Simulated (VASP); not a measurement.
AlIn2As3:

```xyz
6
Lattice="4.2160 0.0000 0.0000 -2.1080 3.6511 0.0000 0.0000 0.0000 10.3365" Properties=species:S:1:pos:R:3 pbc="T T T"
Al    0.0000    0.0000   -0.0022
In    2.1080    1.2170    6.9621
In    0.0000    2.4341    3.3885
As    2.1080    1.2170    9.6134
As    0.0000    2.4341    6.0178
As    0.0000    0.0000    2.4457
```

Base run:

| Item | Value |
| --- | --- |
| Program | VASP 6.6.1 |
| Functional | PBE |
| Potentials or basis | VASP PAW PBE potentials, release 64 (Al, In_d, As) |
| Cutoff | 500 eV |
| k mesh | 6 × 6 × 2 |
| Occupations | gaussian, width 0.01 eV |
| Spin | no spin polarisation |

Its results: band gap on the k mesh 0.21 eV; pressure 2.0 GPa; largest force 0.058 eV/Å.

Question: The run is repeated on the same cell with these changes: k mesh from 6 × 6 × 2 to 3 × 3 × 3. What comes out?

Answer: Band gap on the k mesh 0.19 eV; pressure 2.5 GPa; largest force 0.133 eV/Å.

Caveats: some runs use coarse meshes; semilocal functionals underestimate gaps, and a narrow one can read as zero; spin-orbit coupling is left out, which moves the levels of the heavy elements.

Timing: of two timed runs behind this (PBE single point; inputs of 6 atoms), the shorter took 44 s of wall time and the longer 79 s, on one MPI rank of Intel Xeon 8481C. Launch command: `mpirun -np 1 vasp_std > vasp.out`. The hosts were shared, so the times are rough.
